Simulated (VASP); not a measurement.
The system is TiTeS4.

```xyz
6
Lattice="0.0000 3.9609 3.9609 3.9609 0.0000 3.9609 3.9609 3.9609 0.0000" Properties=species:S:1:pos:R:3 pbc="T T T"
Ti    5.9414    5.9414    5.9414
Te    0.0000    0.0000    0.0000
S     4.9511    2.9707    4.9511
S     4.9511    4.9511    2.9707
S     2.9707    2.9707    2.9707
S     2.9707    4.9511    4.9511
```

```yaml
Program: VASP 6.6.1
Task: relaxation of cell and atoms
Functional: PBE
Potentials_or_basis: VASP PAW PBE potentials, release 64 (Ti_sv, Te, S)
Cutoff: 600 eV
k_mesh: 4 × 4 × 4
Occupations: gaussian, width 0.1 eV
Spin: collinear spin
Starting_moments: "[0.89, -0.17, 0.0, 0.0, 0.0, 0.0] μB"
```

At the start: pressure -7.9 GPa; volume 20.71 Å³/atom.

Question: How do energy, volume and symmetry change on relaxing?

Answer: Over 6 steps the energy falls by 76.7 meV/atom and the volume is 18.07 Å³/atom (-12.7 %); space group F-43m (No. 216, to 0.1 Å) before and after; moment 0.00 μB per cell.

The path:
| step | energy change (eV) | largest force (eV/Å) | pressure (GPa) | volume (Å³) |
| --- | --- | --- | --- | --- |
| 1 | 0.0000 | 0.1960 | -7.91 | 124.28 |
| 2 | -0.4477 | 0.1812 | 1.08 | 106.79 |
| 3 | -0.4519 | 0.1853 | 0.09 | 108.13 |
| 4 | -0.4518 | 0.1861 | -0.14 | 108.44 |
| 5 | -0.4569 | 0.1119 | -0.14 | 108.44 |
| 6 | -0.4600 | 0.0056 | -0.11 | 108.44 |

Final structure:
```cif
data_structure
_symmetry_space_group_name_H-M 'P 1'
_symmetry_Int_Tables_number 1
_cell_length_a 5.3527
_cell_length_b 5.3527
_cell_length_c 5.3527
_cell_angle_alpha 60.000
_cell_angle_beta 60.000
_cell_angle_gamma 60.000
_cell_volume 108.44
loop_
_atom_site_label
_atom_site_type_symbol
_atom_site_fract_x
_atom_site_fract_y
_atom_site_fract_z
_atom_site_occupancy
Ti1 Ti 0.75000 0.75000 0.75000 1
Te1 Te 0.00000 0.00000 0.00000 1
S1 S 0.37727 0.86818 0.37727 1
S2 S 0.37727 0.37727 0.86818 1
S3 S 0.37727 0.37727 0.37727 1
S4 S 0.86818 0.37727 0.37727 1
```

Timing: the PBE cell relaxation behind this (6 atoms in its input) needed 3.6 min (wall time) on one MPI rank of AMD EPYC 9R45 (Zen 5). Command: `mpirun -np 1 vasp_std > vasp.out`. The host was shared with other jobs.
